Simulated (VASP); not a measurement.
Write the native input for VASP 6.6.1 that does the following.

```yaml
Task: electric field gradients
Functional: PBE
Potentials_or_basis: VASP PAW PBE potentials, release 64 (Cd, Te)
Cutoff: 520 eV
k_mesh: 9 × 9 × 6
Occupations: fermi-dirac, width 0.05 eV
Spin: no spin polarisation
Dipole_correction: no
Further_INCAR_settings: ALGO = Normal; EDIFF = 1e-08; NBANDS = 26
```

The structure of CdTe lies in POSCAR:

```
CdTe
1.0
    3.1254100081     -3.1553030168      0.0000000000
    3.1254100081      3.1553030168      0.0000000000
    0.0000000000      0.0000000000      6.2101068761
Cd Te
2 2
Direct
    0.2770300000      0.7229700000      0.7500000000
    0.7229700000      0.2770300000      0.2500000000
    0.7661370000      0.2338630000      0.7500000000
    0.2338630000      0.7661370000      0.2500000000
```

The input as run:

INCAR

```
SYSTEM = CdTe
PREC = Accurate ; ENCUT = 520
EDIFF = 1E-8 ; ISMEAR = -1
SIGMA = 0.05 ; LREAL = .FALSE.
LASPH = .TRUE. ; NELM = 60
ALGO = Normal ; ISIF = 2
LWAVE = .FALSE. ; LCHARG = .FALSE.
GGA = PE ; LEFG = .TRUE.
NBANDS = 26
```

KPOINTS

```
regular mesh
0
G
  9 9 6
  0 0 0
```

Potentials or basis: VASP PAW PBE potentials, release 64 (Cd, Te).

Command:

```console
$ cat potpaw_PBE.64/Cd/POTCAR potpaw_PBE.64/Te/POTCAR > POTCAR
$ mpirun -np 1 vasp_std > vasp.out
```

Results of the run:

The pressure is -2.4 GPa and the largest force is 0.083 eV/Å. The band gap on the k mesh is zero (bands 18 and 19 overlap by 1.10 eV). The largest electric field gradient by atom is Cd +4.7; Te -9.6 V/Å².

Caveat: without QUAD_EFG the Cq values of the log hold for a quadrupole moment of 1 mb, not for the nuclei; spin-orbit coupling is left out, which moves the levels of the heavy elements.

It took 4.2 min on 1 thread of AMD EPYC 9R14 (Zen 4), with other jobs on the host, peak memory 0.4 GiB.
